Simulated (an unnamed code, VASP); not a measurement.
C: VASP beside the unnamed code

```
C
1.0
     2.10720    0.00000    0.00000
    -1.05360    1.82488    0.00000
     0.00000    0.00000    6.88210
C
4
Direct
  0.00000 0.00000 0.00000
  0.00000 0.00000 0.50000
  0.33333 0.66667 0.25000
  0.66667 0.33333 0.75000
```

Alike in both runs: task relaxation of cell and atoms; functional PBEsol; k mesh 17 × 17 × 5; occupations fermi-dirac, width 0.1 eV; no spin polarisation.

|  | VASP | unnamed code |
| --- | --- | --- |
| version | VASP 6.6.1 | unnamed code |
| potentials or method | VASP PAW PBE potentials, release 64 (C_h) | plane waves (420 eV) with PAW, scalar-relativistic |
| plane-wave cutoff (eV) | 1300 | 420 |
| valence electrons in the cell | 16 | 16 |

```tsv
	VASP	unnamed code	unnamed code less VASP
relaxed volume (Å³/atom)	6.99	8.55	+1.555
relaxed length of the cell vector where the two differ most in proportion (Å)	11.099	13.516	+2.4167
```

VASP's potentials were made for PBE, not for PBEsol, and the unnamed code warns of the same on its side. One of these differences is far larger than is usual between the two programs; its cause wasn't traced.
